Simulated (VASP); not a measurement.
Set up this calculation in VASP 6.6.1, as the native input.

| Item | Value |
| --- | --- |
| Task | single point |
| Functional | LDA |
| Potentials or basis | VASP PAW LDA potentials, release 64 (Ti_sv, Se, S) |
| Cutoff | 500 eV |
| k mesh | 6 × 6 × 3 |
| Occupations | gaussian, width 0.02 eV |
| Spin | no spin polarisation |
| Dipole correction | no |
| Further INCAR settings | ALGO = Normal; EDIFF = 1e-06; NBANDS = 19 |

The structure of TiSeS lies in POSCAR:

```
TiSeS
1.0
    3.4882680000      0.0523240200      0.0523240200
   -1.6988200650      2.9947669900      0.0191519250
    0.0927284100      0.0927284100      6.1818940000
Ti Se S
1 1 1
Direct
    0.3333333333      0.6666666667      0.9859770000
    0.6666666667      0.3333333333      0.2432110000
    0.0000000000      0.0000000000      0.7708140000
```

One way to write it, as run:

INCAR

```
SYSTEM = TiSeS
PREC = Accurate
ENCUT = 500
EDIFF = 1E-6
ISMEAR = 0
SIGMA = 0.02
LREAL = .FALSE.
LASPH = .TRUE.
NELM = 120
ALGO = Normal
ISIF = 2
LWAVE = .FALSE.
LCHARG = .TRUE.
LELF = .TRUE.
LVHAR = .TRUE.
NBANDS = 19
GGA_COMPAT = .FALSE.
```

KPOINTS

```
Automatic mesh
0
G
  6 6 3
  0 0 0
```

Potentials or basis: VASP PAW LDA potentials, release 64 (Ti_sv, Se, S).

Command:

```bash
$ cat potpaw_LDA.64/Ti_sv/POTCAR potpaw_LDA.64/Se/POTCAR potpaw_LDA.64/S/POTCAR > POTCAR
$ mpirun -np 1 vasp_std > vasp.out
```

It gave:

The pressure is -5.0 GPa. The largest force is 0.375 eV/Å and the band gap on the k mesh is zero (bands 12 and 13 overlap by 0.36 eV).

Caveat: the cell stands under tension.

It took 70 s on 1 thread of Intel(R) Xeon(R) Processor (Emerald Rapids), on a shared host, peak memory 0.21 GiB.
